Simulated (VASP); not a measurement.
A run of VASP 6.6.1:

POSCAR

```
AlGa3N4
1.0
    4.4580287354      0.0000000000      0.0000000000
    0.0000000000      4.4580287354      0.0000000000
    0.0000000000      0.0000000000      4.4580287354
Al Ga N
1 3 4
Direct
    0.0000000000      0.0000000000      0.0000000000
    0.5000000000      0.5000000000      0.0000000000
    0.5000000000      0.0000000000      0.5000000000
    0.0000000000      0.5000000000      0.5000000000
    0.7553567307      0.7553567307      0.2446432693
    0.7553567307      0.2446432693      0.7553567307
    0.2446432693      0.7553567307      0.7553567307
    0.2446432693      0.2446432693      0.2446432693
```

File INCAR.step1:

```
SYSTEM = AlGa3N4
PREC = Accurate
ENCUT = 1460
ISMEAR = 0
SIGMA = 0.02
LREAL = .FALSE.
LASPH = .TRUE.
NELM = 120
NBANDS = 41
GGA = PE
ALGO = Normal
EDIFF = 1E-5
LWAVE = .TRUE.
LCHARG = .FALSE.
GGA_COMPAT = .FALSE.
```

Contents of INCAR.step2:

```
SYSTEM = AlGa3N4
PREC = Accurate
ENCUT = 1460
EDIFF = 1E-6
ISMEAR = 0
SIGMA = 0.02
LREAL = .FALSE.
LASPH = .TRUE.
NELM = 120
ALGO = Normal
ISIF = 2
LWAVE = .FALSE.
LCHARG = .FALSE.
METAGGA = R2SCAN
LMIXTAU = .TRUE.
NBANDS = 41
ISTART = 1
GGA_COMPAT = .FALSE.
```

KPOINTS

```
Automatic mesh
0
G
  6 6 6
  0 0 0
```

Potentials or basis: VASP PAW PBE potentials, release 64 (Al, Ga_d, N_h).

The run is started by

```console
$ cat potpaw_PBE.64/Al/POTCAR potpaw_PBE.64/Ga_d/POTCAR potpaw_PBE.64/N_h/POTCAR > POTCAR
$ cp INCAR.step1 INCAR
$ mpirun -np 1 vasp_std > vasp.out
$ cp INCAR.step2 INCAR
$ mpirun -np 1 vasp_std > vasp.out
```

Hardware: 1 thread of Intel(R) Xeon(R) 6975P-C (Granite Rapids) (shared host).

Task: Estimate the wall time of this run.

Result: It took 12 min on 1 thread of Intel(R) Xeon(R) 6975P-C (Granite Rapids), with other jobs on the host, peak memory 0.64 GiB. Counts: k points 20.
